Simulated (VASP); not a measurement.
# Sr3Hf2O7: single point with PBEsol

System: Sr3Hf2O7, a slab with vacuum.

```
Sr O Hf
1.0
     4.10633    0.00000    0.00000
     0.00000    4.10633    0.00000
     0.00000    0.00000   22.21267
Sr O Hf
3 7 2
Direct
  0.00000 0.00000 0.32739
  0.00000 0.00000 0.50000
  0.00000 0.00000 0.67261
  0.50000 0.50000 0.31450
  0.00000 0.50000 0.40755
  0.50000 0.00000 0.40755
  0.50000 0.50000 0.50000
  0.00000 0.50000 0.59245
  0.50000 0.00000 0.59245
  0.50000 0.50000 0.68550
  0.50000 0.50000 0.40553
  0.50000 0.50000 0.59447
```

```
Program                : VASP 6.6.1
Task                   : single point
Functional             : PBEsol
Potentials or basis    : VASP PAW PBE potentials, release 64 (Sr_sv, O, Hf_pv)
Cutoff                 : 520 eV
k mesh                 : 6 × 6 × 1
Occupations            : gaussian, width 0.03 eV
Spin                   : no spin polarisation
Dipole correction      : yes
Further INCAR settings : ALGO = Normal; EDIFF = 1e-06; NBANDS = 58; NELMDL = -8
```

The largest force is 0.128 eV/Å. The band gap on the k mesh is 3.32 eV (least direct gap 3.42 eV).

Forces on the atoms (eV/Å):
```
Sr   0.000  0.000 -0.046
Sr   0.000  0.000  0.000
Sr   0.000  0.000  0.046
O    0.000  0.000  0.128
O    0.000  0.000  0.002
O    0.000  0.000  0.002
O    0.000  0.000  0.000
O    0.000  0.000 -0.002
O    0.000  0.000 -0.002
O    0.000  0.000 -0.128
Hf   0.000  0.000  0.021
Hf   0.000  0.000 -0.021
```

Levels at points of the mesh, in eV from the valence-band top:
```
           k point  band 43  band 44  band 45  band 46  band 47  band 48  band 49  band 50
(0.00, 0.00, 0.00)    -0.60    -0.29    -0.29    -0.09     3.32     3.40     3.52     3.60
(0.50, 0.00, 0.00)    -0.51    -0.47    -0.10    -0.07     4.89     4.94     4.96     5.42
(0.50, 0.50, 0.00)    -0.42    -0.16    -0.14    -0.14     5.61     5.61     5.74     5.74
```

Run time: 9.9 min on 1 thread of Oxide Virtual Turin-like Processor (shared host), peak memory 0.5 GiB.

Caveat: the PAW data sets were made with another functional, which shifts forces and pressure a little; spin-orbit coupling is left out, which moves the levels of the heavy elements.
